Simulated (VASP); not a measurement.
Set up this calculation in VASP 6.6.1, as the native input.

| Item | Value |
| --- | --- |
| Task | single point |
| Functional | PBE |
| Potentials or basis | VASP PAW PBE potentials, release 64 (Ti_sv, Se, F) |
| Cutoff | 520 eV |
| k mesh | 6 × 4 × 4 |
| Occupations | gaussian, width 0.2 eV |
| Spin | no spin polarisation |
| Dipole correction | no |
| Further INCAR settings | ALGO = Normal; EDIFF = 1e-07; NBANDS = 42 |

The structure of TiSeF2 lies in POSCAR:

```
TiSeF2
1.0
   -3.8845081684     -0.0000614765      0.0011648078
    0.0000016973      0.0003598845     -5.3135609756
   -0.0001231846     -7.7688696103      0.0083416608
Ti Se F
2 2 4
Direct
    1.0002537358      0.9501379320      0.5000488420
   -0.0001978517     -0.0498727119      0.0000497515
    1.0002172354      0.5299344240      0.4996782797
    0.9995882633      0.5299348008      0.9998628151
    0.4998344784      1.0099598710      1.0000916534
    0.5002421725      1.0099697672      0.5001219872
    0.9999947366      0.0099698984      0.7500801395
    1.0000672298      0.0099660186      0.2500665316
```

The input as run:

INCAR

```
PREC = Accurate ; ENCUT = 520
EDIFF = 1E-7 ; ISMEAR = 0
SIGMA = 0.2 ; LREAL = False
LASPH = True ; NELM = 80
ALGO = Normal ; ISIF = 2
LWAVE = False ; LCHARG = True
GGA = PE ; LELF = True
LVHAR = True ; NBANDS = 42
```

KPOINTS

```
Automatic mesh
0
Gamma
  6 4 4
```

Potentials or basis: VASP PAW PBE potentials, release 64 (Ti_sv, Se, F).

The run is started by

```console
$ cat potpaw_PBE.64/Ti_sv/POTCAR potpaw_PBE.64/Se/POTCAR potpaw_PBE.64/F/POTCAR > POTCAR
$ mpirun -np 1 vasp_std > vasp.out
```

It gave:

```
Pressure               : 0.2 GPa
Largest force          : 0.016 eV/Å
Band gap on the k mesh : 0.82 eV
```

Run time: 6.3 min on 1 thread of Oxide Virtual Turin-like Processor (shared host), peak memory 0.39 GiB.
